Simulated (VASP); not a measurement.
# Cs (Fm-3m) in VASP: single point with r2SCAN

Aim: the single point of Cs with r2SCAN.

All numbers are computed with VASP 6.6.1; they aren't measurements. Logs are shortened: lines on timing, memory, paths and dates and some standing lists are left out, and cuts for length are marked.

## Step 1: The cell of the first run

The structure is cubic, space group Fm-3m (No. 225). The conventional cell has a = 7.897 Å, b = 7.897 Å, c = 7.897 Å, α = 90.00°, β = 90.00°, γ = 90.00°.

This isn't the form of Cs at room conditions, which is bcc.

## Step 2: Single point, r2SCAN

POSCAR reads:

```
Cs
1.0
    0.0000000000      3.9483357400      3.9483357400
    3.9483357400      0.0000000000      3.9483357400
    3.9483357400      3.9483357400      0.0000000000
Cs
1
Direct
    0.0000000000      0.0000000000      0.0000000000
```

INCAR.step1 reads:

```
SYSTEM = Cs
ALGO = Normal
EDIFF = 1E-5
ENCUT = 550
GGA = PE
GGA_COMPAT = .False.
ISMEAR = 0
LASPH = .True.
LCHARG = .False.
LREAL = .False.
LWAVE = .True.
NBANDS = 10
NELM = 120
PREC = Accurate
SIGMA = 0.1
```

INCAR.step2 reads:

```
SYSTEM = Cs
ALGO = Normal
EDIFF = 1E-6
ENCUT = 550
GGA_COMPAT = .False.
ISIF = 2
ISMEAR = 0
ISTART = 1
LASPH = .True.
LCHARG = .False.
LMIXTAU = .True.
LREAL = .False.
LWAVE = .False.
METAGGA = R2SCAN
NBANDS = 10
NELM = 120
PREC = Accurate
SIGMA = 0.1
```

KPOINTS reads:

```
k-points
0
Gamma
  4 4 4
  0 0 0
```

Potentials or basis: VASP PAW PBE potentials, release 64 (Cs_sv).

Command:

```console
> cat potpaw_PBE.64/Cs_sv/POTCAR > POTCAR
> cp INCAR.step1 INCAR
> mpirun -np 1 vasp_std > vasp.out
> cp INCAR.step2 INCAR
> mpirun -np 1 vasp_std > vasp.out
```

OUTCAR:

```text
SYSTEM = Cs
   EDIFF = 1E-6
   ENCUT = 550
   ISIF = 2
   ISMEAR = 0
   ISTART = 1
   LASPH = .True.
   LREAL = .False.
   METAGGA = R2SCAN
   NELM = 120
   PREC = Accurate

 ion  position               nearest neighbor table
   1  0.000  0.000  0.000-

  LATTYP: Found a face centered cubic cell.
 ALAT       =     7.8966714800

  Lattice vectors:

 A1 = (   0.0000000000,   3.9483357400,   3.9483357400)
 A2 = (   3.9483357400,   0.0000000000,   3.9483357400)
 A3 = (   3.9483357400,   3.9483357400,   0.0000000000)

Analysis of symmetry for initial positions (statically):
=====================================================================
 Subroutine PRICEL returns:
 Original cell was already a primitive cell.

 Routine SETGRP: Setting up the symmetry group for a
 face centered cubic supercell.

 Subroutine GETGRP returns: Found 48 space group operations
 (whereof 48 operations were pure point group operations)
 out of a pool of 48 trial point group operations.

The static configuration has the point symmetry O_h .

Analysis of symmetry for dynamics (positions and initial velocities):
=====================================================================
 Subroutine PRICEL returns:
 Original cell was already a primitive cell.

 Routine SETGRP: Setting up the symmetry group for a
 face centered cubic supercell.

 Subroutine GETGRP returns: Found 48 space group operations
 (whereof 48 operations were pure point group operations)
 out of a pool of 48 trial point group operations.

The dynamic configuration has the point symmetry O_h .

 Subroutine INISYM returns: Found 48 space group operations
 (whereof 48 operations are pure point group operations),
 and found     1 'primitive' translations

----------------------------------------------------------------------------------------

                                     Primitive cell

  volume of cell :     123.1040

  direct lattice vectors                    reciprocal lattice vectors
     0.000000000  3.948335740  3.948335740    -0.126635634  0.126635634  0.126635634
     3.948335740  0.000000000  3.948335740     0.126635634 -0.126635634  0.126635634
     3.948335740  3.948335740  0.000000000     0.126635634  0.126635634 -0.126635634

  length of vectors
     5.583789952  5.583789952  5.583789952     0.219339352  0.219339352  0.219339352

  position of ions in fractional coordinates (direct lattice)
     0.000000000  0.000000000  0.000000000

  ion indices of the primitive-cell ions
   primitive index   ion index
                 1           1

----------------------------------------------------------------------------------------

 KPOINTS: k-points

Automatic generation of k-mesh.
 Grid dimensions read from file:
 generate k-points for:    4    4    4

 Generating k-lattice:

  Cartesian coordinates                     Fractional coordinates (reciprocal lattice)
    -0.031658909  0.031658909  0.031658909     0.250000000  0.000000000  0.000000000
     0.031658909 -0.031658909  0.031658909     0.000000000  0.250000000  0.000000000
     0.031658909  0.031658909 -0.031658909     0.000000000  0.000000000  0.250000000

  Length of vectors
     0.054834838  0.054834838  0.054834838

  Shift w.r.t. Gamma in fractional coordinates (k-lattice)
     0.000000000  0.000000000  0.000000000

 Subroutine IBZKPT returns following result:
 ===========================================

 Found      8 irreducible k-points:

 Following reciprocal coordinates:
            Coordinates               Weight
  0.000000  0.000000  0.000000      1.000000
  0.250000  0.000000  0.000000      8.000000
  0.500000  0.000000  0.000000      4.000000
  0.250000  0.250000  0.000000      6.000000
  0.500000  0.250000  0.000000     24.000000
 -0.250000  0.250000  0.000000     12.000000
  0.500000  0.500000  0.000000      3.000000
 -0.250000  0.500000  0.250000      6.000000
   k-points           NKPTS =      8   k-points in BZ     NKDIM =      8   number of bands    NBANDS=     10
   number of dos      NEDOS =    301   number of ions     NIONS =      1
   total plane-waves  NPLWV = 110592
   dimension x,y,z NGX =    48 NGY =   48 NGZ =   48
   dimension x,y,z NGXF=    96 NGYF=   96 NGZF=   96
   ions per type =               1
   NGX,Y,Z   is equivalent  to a cutoff of  14.29, 14.29, 14.29 a.u.
   NGXF,Y,Z  is equivalent  to a cutoff of  28.58, 28.58, 28.58 a.u.
 SYSTEM =  Cs
   PREC   = accura    normal or accurate (medium, high low for compatibility)
   ISTART =      1    job   : 0-new  1-cont  2-samecut
   ICHARG =      0    charge: 1-file 2-atom 10-const
   ISPIN  =      1    spin polarized calculation?
   LNONCOLLINEAR =      F non collinear calculations
   LSORBIT =      F    spin-orbit coupling
   LASPH  =      T    aspherical Exc in radial PAW
   ENCUT  =  550.0 eV  40.42 Ry    6.36 a.u.  10.68 10.68 10.68*2*pi/ulx,y,z
   NELM   =    120;   NELMIN=  2; NELMDL=  0     # of ELM steps
   EDIFF  = 0.1E-05   stopping-criterion for ELM
   LREAL  =      F    real-space projection
   EDIFFG = 0.1E-04   stopping-criterion for IOM
   NSW    =      0    number of steps for IOM
   IBRION =     -1    ionic relax: 0-MD 1-quasi-New 2-CG
   NFREE  =      0    steps in history (QN), initial steepest desc. (CG)
   ISIF   =      2    stress and relaxation
   ISYM   =      2    0-nonsym 1-usesym 2-fastsym
   POTIM  = 0.5000    time-step for ionic-motion
   TEBEG  =    0.0;   TEEND  =   0.0 temperature during run
   PSTRESS=    0.0 pullay stress
   NELECT =       9.0000    total number of electrons
   NUPDOWN=      -1.0000    fix difference up-down
   EMIN   =  10.00;   EMAX   =-10.00  energy-range for DOS
   EFERMI =   0.00;   METHOD = LEGACY
   ISMEAR =     0;   SIGMA  =   0.10  broadening in eV -4-tet -1-fermi 0-gaus
   EFERMI_NEDOS =   21; number of points for ismear=-14 and -15
   IALGO  =     38    algorithm
   IMIX   =      4    mixing-type and parameters
     AMIX     =   0.40;   BMIX     =  1.00
     AMIX_MAG =   1.60;   BMIX_MAG =  1.00
  volume/ion in A,a.u.               =     123.10       830.75
  Fermi-wavevector in a.u.,A,eV,Ry     =   0.684539  1.293591  6.375605  0.468594
  Thomas-Fermi vector in A             =   1.764221
   LORBIT       =      0    0 simple, 1 ext, 2 COOP (PROOUT), +10 PAW based schemes
   METAGGA = R2SCAN    functional components
   LHFCALC =     F    Hartree Fock is set to
   AEXX    =    0.0000 exact exchange contribution
   IVDW    =     0    specifies the selected vdW correction
   LEPSILON=     F    determine dielectric tensor
   LRPA    =     F    only Hartree local field effects (RPA)
 non-spin polarized calculation
 Gauss-broadening in eV      SIGMA  =   0.10
  energy-cutoff  :      550.00
  volume of cell :      123.10
 maximum number of plane-waves:      3695
 NGX is ok and might be reduce to    48

 number of electron       9.0000001 magnetization

 Free energy of the ion-electron system (eV)
  ---------------------------------------------------
  ext. energy  EPLUGINS =         0.00000000
  ---------------------------------------------------
  free energy    TOTEN  =       -24.98157703 eV

  energy without entropy =      -24.96900088  energy(sigma->0) =      -24.97528896

 E-fermi :   0.4828     XC(G=0):  -5.4621

 val. band max:        0.4553485870   @ k =   0.5000   0.0000   0.0000
 cond. band min:       0.5735047984   @ k =   0.5000   0.2500   0.0000
 fundamental gap:      0.1181562114
 Fermi energy:         0.4827863578

 k-point     1 :       0.0000    0.0000    0.0000
  band No.  band energies     occupation
      1     -24.4436      2.00000
      2     -10.8203      2.00000
      3     -10.8203      2.00000
      4     -10.8203      2.00000
      5      -1.3399      2.00000
      6       3.0908      0.00000
      7       3.0908      0.00000
      8       3.0908      0.00000
      9       4.2040      0.00000
     10       4.2040      0.00000

 k-point     2 :       0.2500    0.0000    0.0000
  band No.  band energies     occupation
      1     -24.4412      2.00000
      2     -10.8766      2.00000
      3     -10.8277      2.00000
      4     -10.8277      2.00000
      5      -0.7262      2.00000
      6       2.1278      0.00000
      7       3.1673      0.00000
      8       3.1673      0.00000
      9       4.0913      0.00000
     10       4.0913      0.00000

 k-point     3 :       0.5000    0.0000    0.0000
  band No.  band energies     occupation
      1     -24.4387      2.00000
      2     -10.9312      2.00000
      3     -10.8351      2.00000
      4     -10.8351      2.00000
      5       0.4553      1.30201
      6       0.9930      0.00000
      7       2.9328      0.00000
      8       2.9328      0.00000
      9       4.9446      0.00000
     10       4.9448      0.00000

 k-point     4 :       0.2500    0.2500    0.0000
  band No.  band energies     occupation
      1     -24.4404      2.00000
      2     -10.8742      2.00000
      3     -10.8402      2.00000
      4     -10.8402      2.00000
      5      -0.5346      2.00000
      6       2.1062      0.00000
      7       2.7443      0.00000
      8       3.4664      0.00000
      9       3.4664      0.00000
     10       4.5368      0.00000

 k-point     5 :       0.5000    0.2500    0.0000
  band No.  band energies     occupation
      1     -24.4379      2.00000
      2     -10.9119      2.00000
      3     -10.8639      2.00000
      4     -10.8476      2.00000
      5       0.5735      0.19951
      6       1.3924      0.00000
      7       2.1010      0.00000
      8       3.4297      0.00000
      9       4.0742      0.00000
     10       5.0126      0.00000

 k-point     6 :      -0.2500    0.2500    0.0000
  band No.  band energies     occupation
      1     -24.4387      2.00000
      2     -10.8997      2.00000
      3     -10.8664      2.00000
      4     -10.8351      2.00000
      5       0.1626      1.99999
      6       1.8074      0.00000
      7       2.0560      0.00000
      8       3.3354      0.00000
      9       3.9768      0.00000
     10       4.9517      0.00000

 k-point     7 :       0.5000    0.5000    0.0000
  band No.  band energies     occupation
      1     -24.4371      2.00000
      2     -10.9242      2.00000
      3     -10.8600      2.00000
      4     -10.8600      2.00000
      5       0.7105      0.00128
      6       1.5603      0.00000
      7       1.7301      0.00000
      8       4.5406      0.00000
      9       4.5406      0.00000
     10       4.9788      0.00000

 k-point     8 :      -0.2500    0.5000    0.2500
  band No.  band energies     occupation
      1     -24.4371      2.00000
      2     -10.8923      2.00000
      3     -10.8923      2.00000
      4     -10.8612      2.00000
      5       1.1493      0.00000
      6       1.6139      0.00000
      7       1.6139      0.00000
      8       2.7240      0.00000
      9       5.0286      0.00000
     10       5.0483      0.00000

------------------------ aborting loop because EDIFF is reached ----------------------------------------

  FORCE on cell =-STRESS in cart. coord.  units (eV):
  Direction    XX          YY          ZZ          XY          YZ          ZX
  --------------------------------------------------------------------------------------
  -------------------------------------------------------------------------------------
  Total        0.0169795      0.0169795      0.0169795      0.0000000      0.0000000     -0.0000000
  in kB        0.2209848      0.2209848      0.2209848      0.0000000      0.0000000     -0.0000000
  external PRESSURE =       0.2209848 kB  Pullay stress =       0.0000000 kB

 VOLUME and BASIS-vectors are now :
 -----------------------------------------------------------------------------
  energy-cutoff  :      550.00
  volume of cell :      123.10
      direct lattice vectors                 reciprocal lattice vectors
     0.000000000  3.948335740  3.948335740    -0.126635634  0.126635634  0.126635634
     3.948335740  0.000000000  3.948335740     0.126635634 -0.126635634  0.126635634
     3.948335740  3.948335740  0.000000000     0.126635634  0.126635634 -0.126635634

 POSITION                                       TOTAL-FORCE (eV/Angst)
 -----------------------------------------------------------------------------------
      0.00000      0.00000      0.00000         0.000000      0.000000      0.000000
 -----------------------------------------------------------------------------------
    total drift:                                0.000000      0.000000      0.000000

  FREE ENERGIE OF THE ION-ELECTRON SYSTEM (eV)
  ---------------------------------------------------
  free  energy   TOTEN  =       -24.9815770295 eV

  energy  without entropy=      -24.9690008814  energy(sigma->0) =      -24.97528896
```

Wall time 85 s (1 thread of Intel Xeon 8481C, shared host); peak memory 0.33 GiB.

Results:

* Free energy: -24.9816 eV
* Pressure: 0.0 GPa
* Band gap on the k mesh: zero (an odd number of electrons rules out a gap without spin polarisation)

Caveat: the PAW data sets were made with another functional, which shifts forces and pressure a little; spin-orbit coupling is left out, which moves the levels of the heavy elements.

The gap in the log of VASP goes by the Fermi energy; the results here count the filled bands.